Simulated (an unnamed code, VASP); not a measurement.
## Si63W: VASP beside the unnamed code

```
W Si
1.0
     6.65089    6.65089    3.84477
    -9.97633    3.32544    1.92239
     3.32544   -9.97633    9.61193
W Si
1 63
Direct
  0.13035 0.97244 0.96739
  0.38027 0.70568 0.70514
  0.13393 0.70814 0.20591
  0.63263 0.45370 0.45434
  0.88815 0.19949 0.20049
  0.38049 0.45087 0.95501
  0.63110 0.20554 0.70238
  0.13294 0.45446 0.45417
  0.38609 0.20206 0.20063
  0.13325 0.20494 0.70413
  0.88238 0.95376 0.45628
  0.64182 0.95410 0.95548
  0.88180 0.70494 0.70586
  0.38352 0.95519 0.45454
  0.63379 0.70156 0.20529
  0.88608 0.45690 0.95376
  0.11963 0.55447 0.04571
  0.36526 0.29190 0.79644
  0.61666 0.04603 0.54392
  0.11883 0.29556 0.29529
  0.37593 0.04281 0.04162
  0.11652 0.04540 0.54459
  0.86528 0.79247 0.29823
  0.61331 0.79468 0.79481
  0.86556 0.54514 0.54574
  0.36745 0.79607 0.29519
  0.61204 0.53827 0.04619
  0.11513 0.80304 0.80225
  0.36477 0.54606 0.54570
  0.86400 0.29975 0.79220
  0.62091 0.29478 0.29471
  0.87554 0.03976 0.03980
  0.04082 0.14988 0.95126
  0.29168 0.88450 0.70621
  0.54363 0.63348 0.45533
  0.04287 0.88630 0.20991
  0.29848 0.63428 0.95394
  0.04460 0.63424 0.45559
  0.79978 0.38086 0.20390
  0.54012 0.38373 0.70493
  0.79577 0.13363 0.45403
  0.29597 0.38275 0.20468
  0.55475 0.13321 0.95346
  0.04588 0.38612 0.70474
  0.29438 0.13398 0.45406
  0.79166 0.88294 0.70496
  0.54719 0.88290 0.20523
  0.78523 0.62775 0.95385
  0.20310 0.61898 0.79612
  0.45332 0.36607 0.54450
  0.70988 0.11431 0.29266
  0.20237 0.37349 0.04848
  0.45731 0.11418 0.79437
  0.20848 0.11713 0.29353
  0.94789 0.85362 0.04800
  0.70297 0.86547 0.54535
  0.95671 0.61413 0.29484
  0.46348 0.86391 0.04371
  0.70149 0.61478 0.79402
  0.20506 0.86645 0.54522
  0.45438 0.61510 0.29506
  0.95552 0.36569 0.54430
  0.71056 0.36503 0.04464
  0.94867 0.11790 0.78975
```

Alike in both runs: task single point; functional PBE; k mesh 1 × 1 × 1; occupations gaussian, width 0.05 eV; collinear spin.

|  | VASP | unnamed code |
| --- | --- | --- |
| version | VASP 6.6.1 | unnamed code |
| potentials or method | VASP PAW PBE potentials, release 64 (W_sv, Si) | scalar-relativistic, plane waves, PAW |
| plane-wave cutoff (eV) | 520 | 420 |
| valence electrons in the cell | 266 | 266 |

|  | VASP | unnamed code | unnamed code less VASP |
| --- | --- | --- | --- |
| gap on the k mesh at the Fermi level (eV) | 0.67 | 0.67 | 0.000 |
| rms of the force components (eV/Å) | 0.006 | 0.006 | -0.0004 |
| net moment per atom (μB) | 0.03 | 0.03 | 0.000 |
| size of the moment on the site where the two differ most (μB) | 1.15 | 0.87 | -0.282 |

Site moments also hang on the region over which each program counts them. Atom by atom the forces differ by 0.002 eV/Å (rms over components). With one functional, cell and mesh, what is left measures potentials, basis and numerics. The unnamed code's warnings: stability check not made.

Neither program's run includes spin-orbit coupling.

Cost of the runs:

|  | VASP | unnamed code |
| --- | --- | --- |
| wall time | not given | 6.6 min |
| run on | 1 MPI rank | 4 threads |
| processor | AMD EPYC 7R13 (Zen 3) | AMD EPYC 7R43 (Zen 3) |
| GPUs | 1 NVIDIA H100 GPU | none |
| launch command | `mpirun -np 1 vasp_gam > vasp.out` | `dft run input.yaml --threads 4 --pin off --max-ram 10240MiB --backend cpu --events-out ev --progress --plain --runs-dir out` |

Each time is that of a single run on a shared host, so it is rough. A run may also have computed things that aren't shown. The unnamed code was a development build.
